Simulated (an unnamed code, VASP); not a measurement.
# Two plane-wave programs on Se

```
Se
1.0
    -1.51140    1.51140    4.97943
     1.51140   -1.51140    4.97943
     1.51140    1.51140   -4.97943
Se
2
Cartesian
  0.0000 0.0000 1.1471
  0.0000 0.0000 8.8118
```

Alike in both runs: functional PBEsol; k mesh 24 × 24 × 24; occupations gaussian, width 0.1 eV; no spin polarisation.

The unnamed code relaxed the structure, and its values are those at the end. VASP's run is a single point on that final structure, the one shown.

```csv
,VASP,unnamed code
version,VASP 6.6.1,unnamed code
potentials or method,"VASP PAW PBE potentials, release 64 (Se)","scalar-relativistic, plane waves, PAW"
plane-wave cutoff (eV),520,420
valence electrons in the cell,12,32
```

The unnamed code gave:

```
gap on the k mesh at the Fermi level (eV) : none
pressure (GPa)                            : 0.0
rms of the force components (eV/Å)        : 0.001
```

Which values does VASP return?

gap on the k mesh at the Fermi level (eV): none; pressure (GPa): 0.2; rms of the force components (eV/Å): 0.026.

VASP's potentials were made for PBE, not for PBEsol. A gap of «none» marks a metal or a gap that the smearing closes. With one functional, cell and mesh, what is left measures potentials, basis and numerics. VASP's potentials hold 12 valence electrons a cell and the unnamed code's 32, so a difference there can come from the potentials and not from the codes.
